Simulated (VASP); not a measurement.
# CdTe in VASP: further runs

CdTe is run at these levels: PBEsol; tasks: single point.

Program: VASP 6.6.1. These are calculated values, not measurements. Logs are shortened: lines on timing, memory, paths and dates and some standing lists are left out, and cuts for length are marked.

**1. The cell of the first run**

The cell holds a wire or tube with vacuum around it, 24 atoms: a = 17.800 Å, b = 18.100 Å, c = 7.685 Å, α = 90.00°, β = 90.00°, γ = 90.00°.

**2. Single point, PBEsol**

The input, INCAR:

```
SYSTEM = CdTe
PREC = Accurate ; ENCUT = 520
EDIFF = 1E-6 ; ISMEAR = 0
SIGMA = 0.05 ; LREAL = Auto
LASPH = .TRUE. ; NELM = 80
ALGO = Normal ; ISIF = 2
LWAVE = .FALSE. ; LCHARG = .TRUE.
GGA = PS ; LELF = .TRUE.
LVHAR = .TRUE. ; NBANDS = 126
LUSENCCL = .FALSE.
```

The input, KPOINTS:

```
regular mesh
0
G
  1 1 6
  0 0 0
```

The input, POSCAR:

```
CdTe
1.0
   17.8000000000      0.0000000000      0.0000000000
    0.0000000000     18.1000000000      0.0000000000
    0.0000000000      0.0000000000      7.6850472435
Cd Te
12 12
Direct
    0.7350165952      0.5000000000      0.6723838614
    0.6175116887      0.7001682721      0.6724020992
    0.7035412127      0.6155632933      0.1724036126
    0.3824883113      0.7001682721      0.6724020992
    0.5000000000      0.7311239340      0.1723879324
    0.2649834048      0.5000000000      0.6723838614
    0.2964587873      0.6155632933      0.1724036126
    0.3824883113      0.2998317279      0.6724020992
    0.2964587873      0.3844367067      0.1724036126
    0.6175116887      0.2998317279      0.6724020992
    0.5000000000      0.2688760660      0.1723879324
    0.7035412127      0.3844367067      0.1724036126
    0.7390067419      0.6357027492      0.8276034692
    0.7759943523      0.5000000000      0.3276019386
    0.5000000000      0.7714184129      0.8276024898
    0.6379913597      0.7350465001      0.3276027079
    0.2609932581      0.6357027492      0.8276034692
    0.3620086403      0.7350465001      0.3276027079
    0.2609932581      0.3642972508      0.8276034692
    0.2240056477      0.5000000000      0.3276019386
    0.5000000000      0.2285815871      0.8276024898
    0.3620086403      0.2649534999      0.3276027079
    0.7390067419      0.3642972508      0.8276034692
    0.6379913597      0.2649534999      0.3276027079
```

Potentials or basis: VASP PAW PBE potentials, release 64 (Cd, Te).

The run is started by

```sh
> cat potpaw_PBE.64/Cd/POTCAR potpaw_PBE.64/Te/POTCAR > POTCAR
> mpirun -np 1 vasp_std > vasp.out
```

OUTCAR:

```text
SYSTEM = CdTe
   PREC = Accurate
   ENCUT = 520
   EDIFF = 1E-6
   ISMEAR = 0
   LREAL = Auto
   LASPH = .TRUE.
   NELM = 80
   ISIF = 2
   GGA = PS

 ion  position               nearest neighbor table
   1  0.735  0.500  0.672-  13 2.73  23 2.73  14 2.75
   2  0.618  0.700  0.672-  15 2.73  13 2.73  16 2.75
   3  0.704  0.616  0.172-  14 2.73  16 2.73  13 2.75
   4  0.382  0.700  0.672-  15 2.73  17 2.73  18 2.75
   5  0.500  0.731  0.172-  16 2.73  18 2.73  15 2.75
   6  0.265  0.500  0.672-  17 2.73  19 2.73  20 2.75
[... 16 lines left out ...]
  23  0.739  0.364  0.828-  10 2.73   1 2.73  12 2.75
  24  0.638  0.265  0.328-  12 2.73  11 2.73  10 2.75

  LATTYP: Found a simple orthorhombic cell.
 ALAT       =     7.6850472435
 B/A-ratio  =     2.3161861516
 C/A-ratio  =     2.3552229969

  Lattice vectors:

 A1 = (   0.0000000000,   0.0000000000,   7.6850472435)
 A2 = (  17.8000000000,   0.0000000000,   0.0000000000)
 A3 = (   0.0000000000,  18.1000000000,   0.0000000000)

Analysis of symmetry for initial positions (statically):
=====================================================================
 Subroutine PRICEL returns:
 Original cell was already a primitive cell.

 Routine SETGRP: Setting up the symmetry group for a
 simple orthorhombic supercell.

 Subroutine GETGRP returns: Found  4 space group operations
 (whereof  4 operations were pure point group operations)
 out of a pool of  8 trial point group operations.

The static configuration has the point symmetry C_2v.

Analysis of symmetry for dynamics (positions and initial velocities):
=====================================================================
 Subroutine PRICEL returns:
 Original cell was already a primitive cell.

 Routine SETGRP: Setting up the symmetry group for a
 simple orthorhombic supercell.

 Subroutine GETGRP returns: Found  4 space group operations
 (whereof  4 operations were pure point group operations)
 out of a pool of  8 trial point group operations.

The dynamic configuration has the point symmetry C_2v.

 Subroutine INISYM returns: Found  4 space group operations
 (whereof  4 operations are pure point group operations),
 and found     1 'primitive' translations

----------------------------------------------------------------------------------------

                                     Primitive cell

  volume of cell :    2475.9685

  direct lattice vectors                    reciprocal lattice vectors
    17.800000000  0.000000000  0.000000000     0.056179775  0.000000000  0.000000000
     0.000000000 18.100000000  0.000000000     0.000000000  0.055248619  0.000000000
     0.000000000  0.000000000  7.685047243     0.000000000  0.000000000  0.130122818

  length of vectors
    17.800000000 18.100000000  7.685047243     0.056179775  0.055248619  0.130122818

  position of ions in fractional coordinates (direct lattice)
     0.735016595  0.500000000  0.672383861
     0.617511689  0.700168272  0.672402099
     0.703541213  0.615563293  0.172403613
     0.382488311  0.700168272  0.672402099
     0.500000000  0.731123934  0.172387932
     0.264983405  0.500000000  0.672383861
[... 16 lines left out ...]
     0.739006742  0.364297251  0.827603469
     0.637991360  0.264953500  0.327602708

  ion indices of the primitive-cell ions
   primitive index   ion index
                 1           1
                 2           2
                 3           3
                 4           4
                 5           5
                 6           6
[... 16 lines left out ...]
                23          23
                24          24

----------------------------------------------------------------------------------------

 KPOINTS: regular mesh

Automatic generation of k-mesh.
 Grid dimensions read from file:
 generate k-points for:    1    1    6

 Generating k-lattice:

  Cartesian coordinates                     Fractional coordinates (reciprocal lattice)
     0.056179775  0.000000000  0.000000000     1.000000000  0.000000000  0.000000000
     0.000000000  0.055248619  0.000000000     0.000000000  1.000000000  0.000000000
     0.000000000  0.000000000  0.021687136     0.000000000  0.000000000  0.166666667

  Length of vectors
     0.056179775  0.055248619  0.021687136

  Shift w.r.t. Gamma in fractional coordinates (k-lattice)
     0.000000000  0.000000000  0.000000000

 Subroutine IBZKPT returns following result:
 ===========================================

 Found      4 irreducible k-points:

 Following reciprocal coordinates:
            Coordinates               Weight
  0.000000  0.000000  0.000000      1.000000
  0.000000  0.000000  0.166667      2.000000
  0.000000  0.000000  0.333333      2.000000
  0.000000  0.000000  0.500000      1.000000
   k-points           NKPTS =      4   k-points in BZ     NKDIM =      4   number of bands    NBANDS=    126
   number of dos      NEDOS =    301   number of ions     NIONS =     24
   total plane-waves  NPLWV = ******
   dimension x,y,z NGX =   140 NGY =  140 NGZ =   60
   dimension x,y,z NGXF=   280 NGYF=  280 NGZF=  120
   ions per type =              12  12
   NGX,Y,Z   is equivalent  to a cutoff of  13.08, 12.86, 12.98 a.u.
   NGXF,Y,Z  is equivalent  to a cutoff of  26.15, 25.72, 25.96 a.u.
 SYSTEM =  CdTe
   PREC   = accura    normal or accurate (medium, high low for compatibility)
   ISTART =      0    job   : 0-new  1-cont  2-samecut
   ICHARG =      2    charge: 1-file 2-atom 10-const
   ISPIN  =      1    spin polarized calculation?
   LNONCOLLINEAR =      F non collinear calculations
   LSORBIT =      F    spin-orbit coupling
   LASPH  =      T    aspherical Exc in radial PAW
   ENCUT  =  520.0 eV  38.22 Ry    6.18 a.u.  33.10 33.65 14.29*2*pi/ulx,y,z
   NELM   =     80;   NELMIN=  2; NELMDL= -5     # of ELM steps
   EDIFF  = 0.1E-05   stopping-criterion for ELM
   LREAL  =      T    real-space projection
   EDIFFG = 0.1E-04   stopping-criterion for IOM
   NSW    =      0    number of steps for IOM
   IBRION =     -1    ionic relax: 0-MD 1-quasi-New 2-CG
   NFREE  =      0    steps in history (QN), initial steepest desc. (CG)
   ISIF   =      2    stress and relaxation
   ISYM   =      2    0-nonsym 1-usesym 2-fastsym
   POTIM  = 0.5000    time-step for ionic-motion
   TEBEG  =    0.0;   TEEND  =   0.0 temperature during run
   PSTRESS=    0.0 pullay stress
   NELECT =     216.0000    total number of electrons
   NUPDOWN=      -1.0000    fix difference up-down
   EMIN   =  10.00;   EMAX   =-10.00  energy-range for DOS
   EFERMI =   0.00;   METHOD = LEGACY
   ISMEAR =     0;   SIGMA  =   0.05  broadening in eV -4-tet -1-fermi 0-gaus
   EFERMI_NEDOS =   21; number of points for ismear=-14 and -15
   IALGO  =     38    algorithm
   IMIX   =      4    mixing-type and parameters
     AMIX     =   0.40;   BMIX     =  1.00
     AMIX_MAG =   1.60;   BMIX_MAG =  1.00
  volume/ion in A,a.u.               =     103.17       696.19
  Fermi-wavevector in a.u.,A,eV,Ry     =   0.726069  1.372071  7.172661  0.527176
  Thomas-Fermi vector in A             =   1.816949
   LORBIT       =      0    0 simple, 1 ext, 2 COOP (PROOUT), +10 PAW based schemes
   GGA     = PS    functional components
   LHFCALC =     F    Hartree Fock is set to
   AEXX    =    0.0000 exact exchange contribution
   IVDW    =     0    specifies the selected vdW correction
   LEPSILON=     F    determine dielectric tensor
   LRPA    =     F    only Hartree local field effects (RPA)
 non-spin polarized calculation
 Gauss-broadening in eV      SIGMA  =   0.05
  energy-cutoff  :      520.00
  volume of cell :     2475.97
 maximum number of plane-waves:     66721
 NGX is ok and might be reduce to   140

 number of electron     215.9999986 magnetization

 Free energy of the ion-electron system (eV)
  ---------------------------------------------------
  ext. energy  EPLUGINS =         0.00000000
  ---------------------------------------------------
  free energy    TOTEN  =       -60.34617252 eV

  energy without entropy =      -60.34617252  energy(sigma->0) =      -60.34617252

 E-fermi :  -2.6498     XC(G=0):  -3.6985

 val. band max:       -2.8769314588   @ k =   0.0000   0.0000   0.0000
 cond. band min:      -1.0736131003   @ k =   0.0000   0.0000   0.0000
 fundamental gap:      1.8033183585
 Fermi energy:        -2.6498415329

 k-point     1 :       0.0000    0.0000    0.0000
  band No.  band energies     occupation
      1     -13.5918      2.00000
      2     -13.5171      2.00000
      3     -13.5171      2.00000
      4     -13.3502      2.00000
      5     -13.3502      2.00000
      6     -13.2882      2.00000
[... 112 lines left out ...]
    119       0.3312      0.00000
    120       0.3418      0.00000

 k-point     2 :       0.0000    0.0000    0.1667
  band No.  band energies     occupation
      1     -13.5706      2.00000
      2     -13.4985      2.00000
      3     -13.4985      2.00000
      4     -13.3394      2.00000
      5     -13.3394      2.00000
      6     -13.3071      2.00000
[... 112 lines left out ...]
    119       0.2862      0.00000
    120       0.2964      0.00000

 k-point     3 :       0.0000    0.0000    0.3333
  band No.  band energies     occupation
      1     -13.5128      2.00000
      2     -13.4482      2.00000
      3     -13.4482      2.00000
      4     -13.3602      2.00000
      5     -13.3159      2.00000
      6     -13.3159      2.00000
[... 112 lines left out ...]
    119       0.1256      0.00000
    120       0.2165      0.00000

 k-point     4 :       0.0000    0.0000    0.5000
  band No.  band energies     occupation
      1     -13.4353      2.00000
      2     -13.4353      2.00000
      3     -13.3810      2.00000
      4     -13.3809      2.00000
      5     -13.3809      2.00000
      6     -13.3809      2.00000
[... 112 lines left out ...]
    119       0.1027      0.00000
    120       0.1041      0.00000
 [bands above 120 left out]

------------------------ aborting loop because EDIFF is reached ----------------------------------------

  FORCE on cell =-STRESS in cart. coord.  units (eV):
  Direction    XX          YY          ZZ          XY          YZ          ZX
  --------------------------------------------------------------------------------------
  -------------------------------------------------------------------------------------
  Total        0.7262093      0.6681048      1.4581867      0.0000000      0.0000000      0.0000000
  in kB        0.4699236      0.4323247      0.9435797      0.0000000      0.0000000      0.0000000
  external PRESSURE =       0.6152760 kB  Pullay stress =       0.0000000 kB

 VOLUME and BASIS-vectors are now :
 -----------------------------------------------------------------------------
  energy-cutoff  :      520.00
  volume of cell :     2475.97
      direct lattice vectors                 reciprocal lattice vectors
    17.800000000  0.000000000  0.000000000     0.056179775  0.000000000  0.000000000
     0.000000000 18.100000000  0.000000000     0.000000000  0.055248619  0.000000000
     0.000000000  0.000000000  7.685047243     0.000000000  0.000000000  0.130122818

 POSITION                                       TOTAL-FORCE (eV/Angst)
 -----------------------------------------------------------------------------------
     13.08330      9.05000      5.16730        -0.003549      0.000000      0.015101
     10.99171     12.67305      5.16744        -0.001403     -0.002555      0.014869
     12.52303     11.14170      1.32493        -0.002077     -0.001925      0.013575
      6.80829     12.67305      5.16744         0.001403     -0.002555      0.014869
      8.90000     13.23334      1.32481         0.000000     -0.002379      0.014551
      4.71670      9.05000      5.16730         0.003549      0.000000      0.015101
[... 16 lines left out ...]
     13.15432      6.59378      6.36017         0.022939     -0.013485     -0.015950
     11.35625      4.79566      2.51764         0.010643     -0.021010     -0.012794
 -----------------------------------------------------------------------------------
    total drift:                                0.000000      0.000000      0.028643

  FREE ENERGIE OF THE ION-ELECTRON SYSTEM (eV)
  ---------------------------------------------------
  free  energy   TOTEN  =       -60.3461725181 eV

  energy  without entropy=      -60.3461725180  energy(sigma->0) =      -60.34617252
```

Run time: 3.6 min. Hardware: 1 × NVIDIA H100 80GB with 1 thread of Intel Xeon Platinum 8481C at 2.70GHz (Sapphire Rapids), shared host; peak memory 2.6 GiB.

Results:

```yaml
Free_energy: -60.3462 eV
Largest_force: 0.034 eV/Å
Band_gap_on_the_k_mesh: 1.80 eV
```

Forces on the atoms (eV/Å):
```
Cd  -0.004  0.000  0.015
Cd  -0.001 -0.003  0.015
Cd  -0.002 -0.002  0.014
Cd   0.001 -0.003  0.015
Cd   0.000 -0.002  0.015
Cd   0.004  0.000  0.015
Cd   0.002 -0.002  0.014
Cd   0.001  0.003  0.015
Cd   0.002  0.002  0.014
Cd  -0.001  0.003  0.015
Cd   0.000  0.002  0.015
Cd  -0.002  0.002  0.014
Te   0.023  0.013 -0.016
Te   0.031  0.000 -0.013
Te   0.000  0.028 -0.016
Te   0.011  0.021 -0.013
Te  -0.023  0.013 -0.016
Te  -0.011  0.021 -0.013
Te  -0.023 -0.013 -0.016
Te  -0.031  0.000 -0.013
Te   0.000 -0.028 -0.016
Te  -0.011 -0.021 -0.013
Te   0.023 -0.013 -0.016
Te   0.011 -0.021 -0.013
```

Caveat: the PAW data sets were made with another functional, which shifts forces and pressure a little; spin-orbit coupling is left out, which moves the levels of the heavy elements.

(Part 1 of 2 ends here.)
